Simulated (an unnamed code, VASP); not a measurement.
Two plane-wave programs on Si3Sn2

```
Si Sn
1.0
     0.00000   -3.40029    0.00000
     6.80057    0.00000    0.00000
    -1.70014    1.70014    8.77974
Si Sn
6 4
Cartesian
  0.0000 0.0000 7.5617
  3.4003 0.0000 7.5617
  1.7001 -1.7001 1.2181
  5.1004 -1.7001 1.2181
  3.4003 0.0000 0.0000
  -1.7001 -1.7001 8.7797
  0.0000 0.0000 3.1083
  3.4003 0.0000 3.1083
  1.7001 -1.7001 5.6715
  5.1004 -1.7001 5.6715
```

Alike in both runs: task single point; functional PBE; k mesh 6 × 4 × 6; occupations gaussian, width 0.2 eV; no spin polarisation.

```csv
,VASP,unnamed code
version,VASP 6.6.1,unnamed code
potentials or method,"VASP PAW PBE potentials, release 64 (Si, Sn_d)","scalar-relativistic, plane waves, PAW"
plane-wave cutoff (eV),500,420
valence electrons in the cell,80,80
```

The unnamed code gave:

```
gap on the k mesh at the Fermi level (eV)                     : none
pressure (GPa)                                                : 0.0
traceless stress, the component that is largest in VASP (GPa) : 1.38
rms of the force components (eV/Å)                            : 0.039
```

Task: Which values does VASP return?

Result: gap on the k mesh at the Fermi level (eV): none; pressure (GPa): 0.0; traceless stress, the component that is largest in VASP (GPa): 1.40; rms of the force components (eV/Å): 0.037.

Atom by atom the forces differ by 0.002 eV/Å (rms over components). A gap of «none» marks a metal or a gap that the smearing closes. The functional is the same, so the differences come from potentials, cutoffs and numerics.

Time and hardware:

- unnamed code: 58 s of wall time on 1 thread of an Arm Neoverse N1, started by `dft run input.yaml --threads 1 --pin off --max-ram 2560MiB --backend cpu --events-out ev --progress --plain --runs-dir out`.

Each run was timed once on a shared host, so it is rough. A time includes anything else that the run computed. The unnamed code was a development build. These times show the scale of the cost.
